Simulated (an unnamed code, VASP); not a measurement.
## KBr: VASP beside the unnamed code

The input POSCAR:

```
KBr
1.0
    0.0000000000      3.3500000000      3.3500000000
    3.3500000000      0.0000000000      3.3500000000
    3.3500000000      3.3500000000      0.0000000000
K Br
1 1
Direct
    0.0051703009      0.0051703009      0.0051703009
    0.5000000000      0.5000000000      0.5000000000
```

File INCAR.step1:

```
SYSTEM = KBr
PREC = Accurate ; ENCUT = 520
EDIFF = 1E-5 ; ISMEAR = -1
SIGMA = 0.05 ; LREAL = .False.
LASPH = .True. ; NELM = 80
ALGO = Normal ; ISIF = 2
LWAVE = .True. ; LCHARG = .False.
GGA = PE ; NBANDS = 15
```

INCAR.step2

```
SYSTEM = KBr
PREC = Accurate ; ENCUT = 520
EDIFF = 1E-7 ; ISMEAR = -1
SIGMA = 0.05 ; LREAL = .False.
LASPH = .True. ; NELM = 80
ALGO = Normal ; ISIF = 2
LWAVE = .False. ; LCHARG = .False.
GGA = PE ; LHFCALC = .True.
HFSCREEN = 0.2079 ; PRECFOCK = Normal
ISTART = 1 ; NBANDS = 15
```

Contents of KPOINTS:

```
regular mesh
0
Gamma
  4 4 4
  0 0 0
```

Input for the unnamed code:

```yaml
crystal:
  lattice:
    - [0.0, 3.35, 3.35]
    - [3.35, 0.0, 3.35]
    - [3.35, 3.35, 0.0]
  atoms:
    - { symbol: K, position: [0.0051703009, 0.0051703009, 0.0051703009] }
    - { symbol: Br, position: [0.5, 0.5, 0.5] }
kpoints:
  mp_grid: { grid: [4, 4, 4] }
hamiltonian:
  xc: hse06
  pseudopotentials:
    kind: all_electron
    relativity: scalar
    datasets: crystal
    dataset_attempts: all
    nuclear_model: point
scf:
  occupations: { method: fermi_dirac, width: 0.05 }
  convergence: { dr2_threshold: "1e-9 eV" }
  max_iter: 400
  lower_state_search: "off"
output:
  forces: true
  stress: true
```

Alike in both runs: task single point; functional HSE06; k mesh 4 × 4 × 4; occupations fermi-dirac, width 0.05 eV; no spin polarisation.

```csv
,VASP,unnamed code
version,VASP 6.6.1,unnamed-code development build
potentials or method,"VASP PAW PBE potentials, release 64 (K_sv, Br), cutoff 520 eV","plane waves, all-electron PAW datasets generated for the crystal"
```

VASP gave:

```
gap on the k mesh at the Fermi level (eV) : 5.47
rms of the force components (eV/Å)        : 0.034
```

**Question.** Which values does the unnamed code return?

**Answer.** gap on the k mesh at the Fermi level (eV): 5.48; rms of the force components (eV/Å): 0.034.

Atom by atom the forces differ by 0.001 eV/Å (rms over components). The unnamed code ran all-electron here, and VASP with PAW potentials.

Launch command: `mpirun -np 1 vasp_std > vasp.out`.
